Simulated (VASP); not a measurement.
# Ag (Fm-3m) in VASP: relaxation of cell and atoms with LDA

Aim: the relaxation of cell and atoms of Ag with LDA.

Program: VASP 6.6.1. These are calculated values, not measurements. Logs are shortened: lines on timing, memory, paths and dates and some standing lists are left out, and cuts for length are marked.

**1. The cell of the first run**

It takes space group Fm-3m (No. 225, cubic). Conventional cell: a = 4.009 Å, b = 4.009 Å, c = 4.009 Å, α = 90.00°, β = 90.00°, γ = 90.00°. Ag (site symmetry m-3m) has 12 Ag at 2.83 Å within 3.7 Å.

**2. Relaxation of cell and atoms, LDA**

INCAR reads:

```
PREC = Accurate ; ENCUT = 500
EDIFF = 1E-7 ; ISMEAR = 0
SIGMA = 0.1 ; LREAL = F
LASPH = T ; NELM = 120
ALGO = Normal ; ISIF = 3
LWAVE = F ; LCHARG = F
IBRION = 2 ; NSW = 100
EDIFFG = -0.002 ; GGA_COMPAT = F
NELMIN = 4
```

KPOINTS reads:

```
Automatic mesh
0
Gamma
  14 14 14
```

POSCAR reads:

```
Ag
1.0
    0.0000000000      2.0046159241      2.0046159241
    2.0046159241      0.0000000000      2.0046159241
    2.0046159241      2.0046159241      0.0000000000
Ag
1
Direct
    0.0000000000      0.0000000000      0.0000000000
```

Potentials or basis: VASP PAW LDA potentials, release 64 (Ag).

Launch:

```bash
cat potpaw_LDA.64/Ag/POTCAR > POTCAR
mpirun -np 1 vasp_std > vasp.out
```

OUTCAR:

```text
PREC = Accurate
   ENCUT = 500
   EDIFF = 1E-7
   ISMEAR = 0
   LREAL = F
   LASPH = T
   NELM = 120
   ISIF = 3
   IBRION = 2
   NSW = 100
   EDIFFG = -0.002
   NELMIN = 4

 ion  position               nearest neighbor table
   1  0.000  0.000  0.000-

  LATTYP: Found a face centered cubic cell.
 ALAT       =     4.0092318482

  Lattice vectors:

 A1 = (   0.0000000000,   2.0046159241,   2.0046159241)
 A2 = (   2.0046159241,   0.0000000000,   2.0046159241)
 A3 = (   2.0046159241,   2.0046159241,   0.0000000000)

Analysis of symmetry for initial positions (statically):
=====================================================================
 Subroutine PRICEL returns:
 Original cell was already a primitive cell.

 Routine SETGRP: Setting up the symmetry group for a
 face centered cubic supercell.

 Subroutine GETGRP returns: Found 48 space group operations
 (whereof 48 operations were pure point group operations)
 out of a pool of 48 trial point group operations.

The static configuration has the point symmetry O_h .

Analysis of symmetry for dynamics (positions and initial velocities):
=====================================================================
 Subroutine PRICEL returns:
 Original cell was already a primitive cell.

 Routine SETGRP: Setting up the symmetry group for a
 face centered cubic supercell.

 Subroutine GETGRP returns: Found 48 space group operations
 (whereof 48 operations were pure point group operations)
 out of a pool of 48 trial point group operations.

The dynamic configuration has the point symmetry O_h .

 Subroutine INISYM returns: Found 48 space group operations
 (whereof 48 operations are pure point group operations),
 and found     1 'primitive' translations

----------------------------------------------------------------------------------------

                                     Primitive cell

  volume of cell :      16.1110

  direct lattice vectors                    reciprocal lattice vectors
     0.000000000  2.004615924  2.004615924    -0.249424338  0.249424338  0.249424338
     2.004615924  0.000000000  2.004615924     0.249424338 -0.249424338  0.249424338
     2.004615924  2.004615924  0.000000000     0.249424338  0.249424338 -0.249424338

  length of vectors
     2.834955027  2.834955027  2.834955027     0.432015626  0.432015626  0.432015626

  position of ions in fractional coordinates (direct lattice)
     0.000000000  0.000000000  0.000000000

  ion indices of the primitive-cell ions
   primitive index   ion index
                 1           1

----------------------------------------------------------------------------------------

 KPOINTS: Automatic mesh

Automatic generation of k-mesh.
 Grid dimensions read from file:
 generate k-points for:   14   14   14

 Generating k-lattice:

  Cartesian coordinates                     Fractional coordinates (reciprocal lattice)
    -0.017816024  0.017816024  0.017816024     0.071428571  0.000000000  0.000000000
     0.017816024 -0.017816024  0.017816024     0.000000000  0.071428571  0.000000000
     0.017816024  0.017816024 -0.017816024     0.000000000  0.000000000  0.071428571

  Length of vectors
     0.030858259  0.030858259  0.030858259

  Shift w.r.t. Gamma in fractional coordinates (k-lattice)
     0.000000000  0.000000000  0.000000000

 Subroutine IBZKPT returns following result:
 ===========================================

 Found    104 irreducible k-points:

 Following reciprocal coordinates:
            Coordinates               Weight
  0.000000  0.000000  0.000000      1.000000
  0.071429  0.000000  0.000000      8.000000
  0.142857  0.000000  0.000000      8.000000
  0.214286  0.000000  0.000000      8.000000
  0.285714  0.000000  0.000000      8.000000
  0.357143  0.000000  0.000000      8.000000
[... 16 lines left out ...]
  0.214286  0.142857  0.000000     24.000000
  0.285714  0.142857  0.000000     24.000000
 [... further k-points ...]
   k-points           NKPTS =    104   k-points in BZ     NKDIM =    104   number of bands    NBANDS=      9
   number of dos      NEDOS =    301   number of ions     NIONS =      1
   total plane-waves  NPLWV =  13824
   dimension x,y,z NGX =    24 NGY =   24 NGZ =   24
   dimension x,y,z NGXF=    48 NGYF=   48 NGZF=   48
   ions per type =               1
   NGX,Y,Z   is equivalent  to a cutoff of  14.07, 14.07, 14.07 a.u.
   NGXF,Y,Z  is equivalent  to a cutoff of  28.15, 28.15, 28.15 a.u.
 SYSTEM =  unknown system
   PREC   = accura    normal or accurate (medium, high low for compatibility)
   ISTART =      0    job   : 0-new  1-cont  2-samecut
   ICHARG =      2    charge: 1-file 2-atom 10-const
   ISPIN  =      1    spin polarized calculation?
   LNONCOLLINEAR =      F non collinear calculations
   LSORBIT =      F    spin-orbit coupling
   LASPH  =      T    aspherical Exc in radial PAW
   ENCUT  =  500.0 eV  36.75 Ry    6.06 a.u.   5.17  5.17  5.17*2*pi/ulx,y,z
   NELM   =    120;   NELMIN=  4; NELMDL= -5     # of ELM steps
   EDIFF  = 0.1E-06   stopping-criterion for ELM
   LREAL  =      F    real-space projection
   EDIFFG = -.2E-02   stopping-criterion for IOM
   NSW    =    100    number of steps for IOM
   IBRION =      2    ionic relax: 0-MD 1-quasi-New 2-CG
   NFREE  =      1    steps in history (QN), initial steepest desc. (CG)
   ISIF   =      3    stress and relaxation
   ISYM   =      2    0-nonsym 1-usesym 2-fastsym
   POTIM  = 0.5000    time-step for ionic-motion
   TEBEG  =    0.0;   TEEND  =   0.0 temperature during run
   PSTRESS=    0.0 pullay stress
   NELECT =      11.0000    total number of electrons
   NUPDOWN=      -1.0000    fix difference up-down
   EMIN   =  10.00;   EMAX   =-10.00  energy-range for DOS
   EFERMI =   0.00;   METHOD = LEGACY
   ISMEAR =     0;   SIGMA  =   0.10  broadening in eV -4-tet -1-fermi 0-gaus
   EFERMI_NEDOS =   21; number of points for ismear=-14 and -15
   IALGO  =     38    algorithm
   IMIX   =      4    mixing-type and parameters
     AMIX     =   0.40;   BMIX     =  1.00
     AMIX_MAG =   1.60;   BMIX_MAG =  1.00
  volume/ion in A,a.u.               =      16.11       108.72
  Fermi-wavevector in a.u.,A,eV,Ry     =   1.441555  2.724144 28.274006  2.078081
  Thomas-Fermi vector in A             =   2.560174
   LORBIT       =      0    0 simple, 1 ext, 2 COOP (PROOUT), +10 PAW based schemes
   GGA     = CA    functional components
   LHFCALC =     F    Hartree Fock is set to
   AEXX    =    0.0000 exact exchange contribution
   IVDW    =     0    specifies the selected vdW correction
   LEPSILON=     F    determine dielectric tensor
   LRPA    =     F    only Hartree local field effects (RPA)
 conjugate gradient relaxation of ions
 non-spin polarized calculation
 Gauss-broadening in eV      SIGMA  =   0.10
  energy-cutoff  :      500.00
  volume of cell :       16.11
 maximum number of plane-waves:       420
 NGX is ok and might be reduce to    24

--------------------------------------- Ionic step        1  -------------------------------------------

 number of electron      11.0000002 magnetization

 Free energy of the ion-electron system (eV)
  ---------------------------------------------------
  ext. energy  EPLUGINS =         0.00000000
  ---------------------------------------------------
  free energy    TOTEN  =        -3.78246287 eV

  energy without entropy =       -3.78168586  energy(sigma->0) =       -3.78207437

------------------------ aborting loop because EDIFF is reached ----------------------------------------

  FORCE on cell =-STRESS in cart. coord.  units (eV):
  Direction    XX          YY          ZZ          XY          YZ          ZX
  --------------------------------------------------------------------------------------
  -------------------------------------------------------------------------------------
  Total       -0.0718334     -0.0718334     -0.0718334      0.0000000      0.0000000      0.0000000
  in kB       -7.1435406     -7.1435406     -7.1435406      0.0000000      0.0000000      0.0000000
  external PRESSURE =      -7.1435406 kB  Pullay stress =       0.0000000 kB

 VOLUME and BASIS-vectors are now :
 -----------------------------------------------------------------------------
  energy-cutoff  :      500.00
  volume of cell :       16.11
      direct lattice vectors                 reciprocal lattice vectors
     0.000000000  2.004615924  2.004615924    -0.249424338  0.249424338  0.249424338
     2.004615924  0.000000000  2.004615924     0.249424338 -0.249424338  0.249424338
     2.004615924  2.004615924  0.000000000     0.249424338  0.249424338 -0.249424338
[... 36 lines left out ...]
 POSITION                                       TOTAL-FORCE (eV/Angst)
 -----------------------------------------------------------------------------------
      0.00000      0.00000      0.00000         0.000000      0.000000     -0.000000
 -----------------------------------------------------------------------------------
    total drift:                               -0.000000      0.000000     -0.000000

  FREE ENERGIE OF THE ION-ELECTRON SYSTEM (eV)
  ---------------------------------------------------
  free  energy   TOTEN  =        -3.7824618964 eV

  energy  without entropy=       -3.7817117984  energy(sigma->0) =       -3.78208685

--------------------------------------- Ionic step        3  -------------------------------------------

 number of electron      11.0000002 magnetization

 Free energy of the ion-electron system (eV)
  ---------------------------------------------------
  ext. energy  EPLUGINS =         0.00000000
  ---------------------------------------------------
  free energy    TOTEN  =        -3.78264966 eV

  energy without entropy =       -3.78188884  energy(sigma->0) =       -3.78226925

 E-fermi :   8.9744     XC(G=0): -12.9504

 val. band max:        8.8341847828   @ k =   0.5000   0.2857   0.1429
 cond. band min:       9.0585302180   @ k =   0.5000   0.2143   0.0714
 fundamental gap:      0.2243454352
 Fermi energy:         8.9744325069

 k-point     1 :       0.0000    0.0000    0.0000
  band No.  band energies     occupation
      1       0.7518      2.00000
      2       4.0355      2.00000
      3       4.0355      2.00000
      4       4.0355      2.00000
      5       5.2112      2.00000
      6       5.2112      2.00000
      7      25.1804      0.00000
      8      29.0558      0.00000
      9      29.0558      0.00000

 k-point     2 :       0.0714    0.0000    0.0000
  band No.  band energies     occupation
      1       0.9192      2.00000
      2       3.9937      2.00000
      3       4.0844      2.00000
      4       4.0844      2.00000
      5       5.1921      2.00000
      6       5.1921      2.00000
      7      25.2422      0.00000
      8      27.8112      0.00000
      9      29.1580      0.00000
[... 253 lines left out ...]
 k-point    24 :       0.2857    0.1429    0.0000
  band No.  band energies     occupation
      1       2.5898      2.00000
      2       3.5466      2.00000
      3       4.2927      2.00000
      4       4.5889      2.00000
      5       5.5012      2.00000
      6       5.6428      2.00000
      7      21.4990      0.00000
      8      25.7452      0.00000
      9      25.7463      0.00000

 [... further k-points ...]
[... 5 lines left out ...]
  --------------------------------------------------------------------------------------
  -------------------------------------------------------------------------------------
  Total        0.0003013      0.0003013      0.0003013      0.0000000      0.0000000      0.0000000
  in kB        0.0301164      0.0301164      0.0301164      0.0000000      0.0000000      0.0000000
  external PRESSURE =       0.0301164 kB  Pullay stress =       0.0000000 kB

 VOLUME and BASIS-vectors are now :
 -----------------------------------------------------------------------------
  energy-cutoff  :      500.00
  volume of cell :       16.03
      direct lattice vectors                 reciprocal lattice vectors
     0.000000000  2.001250818  2.001250818    -0.249843745  0.249843745  0.249843745
     2.001250818 -0.000000000  2.001250818     0.249843745 -0.249843745  0.249843745
     2.001250818  2.001250818  0.000000000     0.249843745  0.249843745 -0.249843745

 POSITION                                       TOTAL-FORCE (eV/Angst)
 -----------------------------------------------------------------------------------
      0.00000      0.00000      0.00000         0.000000     -0.000000     -0.000000
 -----------------------------------------------------------------------------------
    total drift:                                0.000000      0.000000     -0.000000

  FREE ENERGIE OF THE ION-ELECTRON SYSTEM (eV)
  ---------------------------------------------------
  free  energy   TOTEN  =        -3.7826496603 eV

  energy  without entropy=       -3.7818888390  energy(sigma->0) =       -3.78226925

 reached required accuracy - stopping structural energy minimisation
```

It took 14 s on 1 thread of Intel Xeon 8481C, shared host; peak memory 0.14 GiB.

Results:

```
Free energy                           : -3.7826 eV
Relaxed volume                        : 16.03 Å³/atom
Relaxed cell                          : a = 2.830 Å, b = 2.830 Å, c = 2.830 Å, α = 60.00°, β = 60.00°, γ = 60.00°
Space group after relaxing (to 0.1 Å) : Fm-3m (No. 225)
Energy gained by relaxing             : 0.2 meV/atom
Ionic steps                           : 3
Pressure after relaxing               : 0.0 GPa
Band gap on the k mesh                : zero (an odd number of electrons rules out a gap without spin polarisation)
```

The path:
| step | energy change (eV) | largest force (eV/Å) | pressure (GPa) | volume (Å³) |
| --- | --- | --- | --- | --- |
| 1 | 0.0000 | 0.0000 | -0.71 | 16.11 |
| 2 | 0.0000 | 0.0000 | 0.64 | 15.94 |
| 3 | -0.0002 | 0.0000 | 0.00 | 16.03 |

Final structure:
```yaml
crystal:
  lattice:
    - [0.00000, 2.00125, 2.00125]
    - [2.00125, 0.00000, 2.00125]
    - [2.00125, 2.00125, 0.00000]
  atoms:
    - { symbol: Ag, position: [0.00000, 0.00000, 0.00000] }
```

Levels at points of the mesh, in eV from the Fermi level:
| k point | band 4 | band 5 | band 6 | band 7 | band 8 | band 9 |
| --- | --- | --- | --- | --- | --- | --- |
| (0.00, 0.00, 0.00) | -4.94 | -3.76 | -3.76 | 16.21 | 20.08 | 20.08 |
| (0.50, 0.00, 0.00) | -2.87 | -2.87 | -0.54 | 4.00 | 15.47 | 18.43 |
| (0.50, 0.50, 0.00) | -2.63 | -2.63 | 1.55 | 7.29 | 10.94 | 10.94 |

The gap in the log of VASP goes by the Fermi energy; the results here count the filled bands.